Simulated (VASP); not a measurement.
SnO, 8 atoms in the cell. The cell holds a slab with vacuum, 8 atoms: a = 3.820 Å, b = 3.820 Å, c = 22.226 Å, α = 90.00°, β = 90.00°, γ = 90.00°.  This cell differs from its parent crystal: layers slid over each other, then relaxed in part.

* Program: VASP 6.6.1
* Task: single point
* Functional: PBE
* Dispersion: D3(BJ)
* Potentials or basis: VASP PAW PBE potentials, release 64 (Sn_d, O)
* Cutoff: 520 eV
* k mesh: 7 × 7 × 1
* Occupations: gaussian, width 0.05 eV
* Spin: no spin polarisation
* Dipole correction: yes
* Further INCAR settings: ALGO = Normal; EDIFF = 1e-06; NBANDS = 50; NELMDL = -8

Potentials or basis: VASP PAW PBE potentials, release 64 (Sn_d, O).

Command:

```sh
$ cat potpaw_PBE.64/Sn_d/POTCAR potpaw_PBE.64/O/POTCAR > POTCAR
$ mpirun -np 1 vasp_std > vasp.out
```

Hardware: 1 thread of Oxide Virtual Turin-like Processor, with other jobs on the host.

**Question.** Estimate the wall time of this run.

**Answer.** It took 10 min on 1 thread of Oxide Virtual Turin-like Processor, on a shared host, peak memory 0.43 GiB. Counts: scf iterations 25, k points 16.
